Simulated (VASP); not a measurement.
Wanted: the native input for a VASP 6.6.1 run.

```
Task                   : relaxation of cell and atoms
Functional             : BLYP
Potentials or basis    : VASP PAW PBE potentials, release 64 (Cu)
Cutoff                 : 600 eV
k mesh                 : 6 × 6 × 6
Occupations            : fermi-dirac, width 0.1 eV
Spin                   : no spin polarisation
Dipole correction      : no
Further INCAR settings : ALGO = Normal; EDIFF = 1e-07; IBRION = 2; EDIFFG = -0.01; NSW = 80; ISIF = 3
```

The structure of Cu lies in POSCAR:

```
Cu
1.0
    4.5545641985      0.0000000000      0.0000000000
    0.0000000000      4.5545641985      0.0000000000
    0.0000000000      0.0000000000      4.5545641985
Cu
8
Direct
    0.0000000000      0.0000000000      0.0000000000
    0.5000000000      0.5000000000      0.5000000000
    0.2500000000      0.0000000000      0.5000000000
    0.7500000000      0.0000000000      0.5000000000
    0.5000000000      0.2500000000      0.0000000000
    0.5000000000      0.7500000000      0.0000000000
    0.0000000000      0.5000000000      0.2500000000
    0.0000000000      0.5000000000      0.7500000000
```

These files were run (other wordings do the same):

INCAR

```
PREC = Accurate
ENCUT = 600
EDIFF = 1E-7
ISMEAR = -1
SIGMA = 0.1
LREAL = False
LASPH = True
NELM = 60
ALGO = Normal
ISIF = 3
LWAVE = False
LCHARG = False
GGA = B5
ALDAX = 1.0
AGGAX = 1.0
AGGAC = 1.0
ALDAC = 0.0
IBRION = 2
NSW = 80
EDIFFG = -0.01
```

KPOINTS

```
Automatic mesh
0
Gamma
  6 6 6
```

Potentials or basis: VASP PAW PBE potentials, release 64 (Cu).

Launch:

```bash
$ cat potpaw_PBE.64/Cu/POTCAR > POTCAR
$ mpirun -np 1 vasp_std > vasp.out
```

Results of the run:

| Item | Value |
| --- | --- |
| Relaxed volume | 13.14 Å³/atom |
| Relaxed cell | a = 4.720 Å, b = 4.720 Å, c = 4.720 Å, α = 90.00°, β = 90.00°, γ = 90.00° |
| Space group after relaxing (to 0.1 Å) | Pm-3n (No. 223) |
| Energy gained by relaxing | 54.0 meV/atom |
| Ionic steps | 4 |
| Pressure after relaxing | -0.1 GPa |
| Band gap on the k mesh | zero (bands 44 and 45 overlap by 1.94 eV) |

Caveat: the PAW data sets were made with another functional, which shifts forces and pressure a little.

Run time: 8.3 min on 1 thread of Intel(R) Xeon(R) Platinum 8488C (Sapphire Rapids) (shared host), peak memory 0.25 GiB.
